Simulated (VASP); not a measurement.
Wanted: the native input for a VASP 6.6.1 run.

```
Task                   : single point
Functional             : PBE
Potentials or basis    : VASP PAW PBE potentials, release 64 (As, Al)
Cutoff                 : 520 eV
k mesh                 : 7 × 7 × 1
Occupations            : gaussian, width 0.05 eV
Spin                   : no spin polarisation
Dipole correction      : yes
Further INCAR settings : ALGO = Normal; EDIFF = 1e-06; NBANDS = 26
```

The structure of AlAs lies in POSCAR:

```
AlAs
1.0
    4.0500342343      0.0000000000      0.0000000000
    0.0000000000      4.0500342343      0.0000000000
    0.0000000000      0.0000000000     25.0233233490
As Al
4 4
Direct
    0.0000000000      0.5000000000      0.2997203807
    0.5000000000      0.0000000000      0.4141658774
    0.0000000000      0.5000000000      0.5286113742
    0.5000000000      0.0000000000      0.6430568709
    0.5000000000      0.5000000000      0.3569431291
    0.0000000000      0.0000000000      0.4713886258
    0.5000000000      0.5000000000      0.5858341226
    0.0000000000      0.0000000000      0.7002796193
```

The input as run:

INCAR

```
ALGO     = Normal         # electronic algorithm
DIPOL    = 0.5 0.5 0.500
EDIFF    = 1E-6           # SCF threshold, eV
ENCUT    = 520            # plane-wave cutoff, eV
GGA      = PE             # functional
IDIPOL   = 3            
ISIF     = 2              # what is computed and relaxed
ISMEAR   = 0              # smearing method
LASPH    = True           # aspherical terms in the spheres
LCHARG   = False          # write CHGCAR
LDIPOL   = True         
LREAL    = False          # projectors in reciprocal space
LWAVE    = False          # write WAVECAR
NBANDS   = 26             # bands
NELM     = 80             # most SCF steps
PREC     = Accurate       # precision mode
SIGMA    = 0.05           # smearing width, eV
```

KPOINTS

```
k-points
0
Gamma
  7 7 1
```

Potentials or basis: VASP PAW PBE potentials, release 64 (As, Al).

Command:

```sh
$ cat potpaw_PBE.64/As/POTCAR potpaw_PBE.64/Al/POTCAR > POTCAR
$ mpirun -np 1 vasp_std > vasp.out
```

It gave:

```
Largest force          : 0.372 eV/Å
Band gap on the k mesh : zero (bands 16 and 17 overlap by 0.19 eV)
```

It took 5.4 min on 1 thread of Intel(R) Xeon(R) Platinum 8275CL CPU @ 3.00GHz (Skylake/Cascade Lake) (shared host), peak memory 0.48 GiB.
